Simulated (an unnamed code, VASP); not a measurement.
Ta2N: VASP beside the unnamed code

POSCAR

```
Ta2N
1.0
    1.5730432106      0.9081969211      4.7509929007
   -1.5730432106      0.9081969211      4.7509929007
    0.0000000000     -1.8163938421      4.7509929007
Ta N
2 1
Direct
    0.7500000000      0.7500000000      0.7500000000
    0.2500000000      0.2500000000      0.2500000000
    0.0000000000      0.0000000000      0.0000000000
```

File INCAR.step1:

```
PREC = Accurate
ENCUT = 660
ISMEAR = 0
SIGMA = 0.1
LREAL = F
LASPH = T
NELM = 120
NBANDS = 20
GGA = PE
ALGO = Normal
EDIFF = 1E-5
LWAVE = T
LCHARG = F
GGA_COMPAT = F
```

The input INCAR.step2:

```
PREC = Accurate
ENCUT = 660
EDIFF = 1E-6
ISMEAR = 0
SIGMA = 0.1
LREAL = F
LASPH = T
NELM = 120
ALGO = Normal
ISIF = 2
LWAVE = F
LCHARG = T
METAGGA = R2SCAN
LMIXTAU = T
LELF = T
LVHAR = T
NBANDS = 20
ISTART = 1
GGA_COMPAT = F
```

Contents of KPOINTS:

```
regular mesh
0
Gamma
  6 6 6
```

Input for the unnamed code:

```yaml
crystal:
  lattice:
    - [1.5730432106, 0.9081969211, 4.7509929007]
    - [-1.5730432106, 0.9081969211, 4.7509929007]
    - [0.0, -1.8163938421, 4.7509929007]
  atoms:
    - { symbol: Ta, position: [0.75, 0.75, 0.75] }
    - { symbol: Ta, position: [0.25, 0.25, 0.25] }
    - { symbol: "N", position: [0.0, 0.0, 0.0] }
basis:
  ecutwfc: 500
kpoints:
  mp_grid: { grid: [6, 6, 6] }
hamiltonian:
  xc: r2scan
scf:
  occupations: { method: gaussian, width: 0.1 }
  lower_state_search: "off"
output:
  forces: true
  stress: true
  eigenvalues: true
```

Alike in both runs: task single point; functional r2SCAN; k mesh 6 × 6 × 6; occupations gaussian, width 0.1 eV; no spin polarisation.

```csv
,VASP,unnamed code
version,VASP 6.6.1,unnamed code
potentials or method,"VASP PAW PBE potentials, release 64 (Ta_pv, N)","scalar-relativistic, plane waves, PAW"
plane-wave cutoff (eV),660,500
valence electrons in the cell,27,31
```

VASP gave:

```
gap on the k mesh at the Fermi level (eV)                     : none
pressure (GPa)                                                : -1.3
traceless stress, the component that is largest in VASP (GPa) : 13.67
rms of the force components (eV/Å)                            : 0.057
```

**Question.** Which values does the unnamed code return?

**Answer.** gap on the k mesh at the Fermi level (eV): none; pressure (GPa): -2.4; traceless stress, the component that is largest in VASP (GPa): 13.73; rms of the force components (eV/Å): 0.023.

VASP's potentials were made for PBE, not for r2SCAN. Atom by atom the forces differ by 0.034 eV/Å (rms over components). A gap of «none» marks a metal or a gap that the smearing closes. VASP's potentials hold 27 valence electrons a cell and the unnamed code's 31, so a difference there can come from the potentials and not from the codes.

The k mesh is coarse, so the values compare programs but aren't converged. Neither program's run includes spin-orbit coupling.

How long it took:

|  | VASP | unnamed code |
| --- | --- | --- |
| wall time | not given | 2.3 s |
| run on | 1 core | 1 thread |
| processor | virtual AMD Turin | Intel Xeon 6975P-C (Granite Rapids) |
| launch command | `mpirun -np 1 vasp_std > vasp.out` | `dft run input.yaml --threads 1 --pin off --max-ram 2560MiB --backend cpu --events-out ev --progress --plain --runs-dir out` |

Each run was timed once on a host shared with other jobs, which can slow it. A time includes anything else that the run computed. The unnamed code was a development build. These times show the scale of the cost.
